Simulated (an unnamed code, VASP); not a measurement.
# Ca2Al2O in VASP and in the unnamed code

File INCAR:

```
  PREC = Accurate
  ENCUT = 600
  EDIFF = 1E-7
  ISMEAR = 0
  SIGMA = 0.1
  LREAL = False
  LASPH = True
  NELM = 60
  ALGO = Normal
  ISIF = 3
  LWAVE = False
  LCHARG = False
  GGA = PE
  IBRION = 2
  NSW = 100
  EDIFFG = -0.01
```

File KPOINTS:

```
Automatic mesh
0
Gamma
  8 8 6
```

File POSCAR:

```
Ca2Al2O
1.0
    4.4334126167      0.0000000000      0.0000000000
    0.0000000000      4.4334126167      0.0000000000
    0.0000000000      0.0000000000      6.5526522718
Ca Al O
2 2 1
Direct
    0.5000000000      0.0000000000      0.0000000000
    0.0000000000      0.5000000000      0.0000000000
    0.5000000000      0.0000000000      0.5000000000
    0.0000000000      0.5000000000      0.5000000000
    0.5000000000      0.5000000000      0.0000000000
```

Input for the unnamed code:

```yaml
crystal:
  lattice:
    - [4.4334126167, 0.0, 0.0]
    - [0.0, 4.4334126167, 0.0]
    - [0.0, 0.0, 6.5526522718]
  atoms:
    - { symbol: Ca, position: [0.5, 0.0, 0.0] }
    - { symbol: Ca, position: [0.0, 0.5, 0.0] }
    - { symbol: Al, position: [0.5, 0.0, 0.5] }
    - { symbol: Al, position: [0.0, 0.5, 0.5] }
    - { symbol: O, position: [0.5, 0.5, 0.0] }
basis:
  ecutwfc: 420
kpoints:
  mp_grid: { grid: [8, 8, 6] }
hamiltonian:
  xc: pbe
scf:
  occupations: { method: gaussian, width: 0.1 }
output:
  forces: true
  stress: true
  eigenvalues: true
  write_density: true
  write_potential: true
  elf: true
  volumetric_format: npy
relax:
  adjacent_minimum: "off"
  f_tol: 0.01
  max_steps: 80
  cell: { stress_tol: 0.05 }
```

Alike in both runs: task relaxation of cell and atoms; functional PBE; k mesh 8 × 8 × 6; occupations gaussian, width 0.1 eV; no spin polarisation.

|  | VASP | unnamed code |
| --- | --- | --- |
| version | VASP 6.6.1 | unnamed code |
| potentials or method | VASP PAW PBE potentials, release 64 (Ca_sv, Al, O) | scalar-relativistic, plane waves, PAW |
| plane-wave cutoff (eV) | 600 | 420 |
| valence electrons in the cell | 32 | 32 |

```csv
,VASP,unnamed code,unnamed code less VASP
"gap on the k mesh at the Fermi level, each at its own relaxed structure (eV)",none,none,-
relaxed volume (Å³/atom),25.97,25.87,-0.100
relaxed length of the cell vector where the two differ most in proportion (Å),4.425,4.417,-0.0081
```

A gap of «none» marks a metal or a gap that the smearing closes.

Time and hardware:

|  | VASP | unnamed code |
| --- | --- | --- |
| wall time | not given | 90 s |
| run on | 1 core | 1 thread |
| processor | Intel Xeon 6975P-C (Granite Rapids) | Intel Xeon at 2.5 GHz (Skylake/Cascade Lake) |
| launch command | `mpirun -np 1 vasp_std > vasp.out` | `dft run input.yaml --threads 1 --pin off --max-ram 2560MiB --backend cpu --events-out ev --progress --plain --runs-dir out` |

Each time is that of a single run on a host shared with other jobs, which can slow it. The unnamed code's time covers its whole relaxation, of 4 steps. The unnamed code was a development build. These times show the scale of the cost.
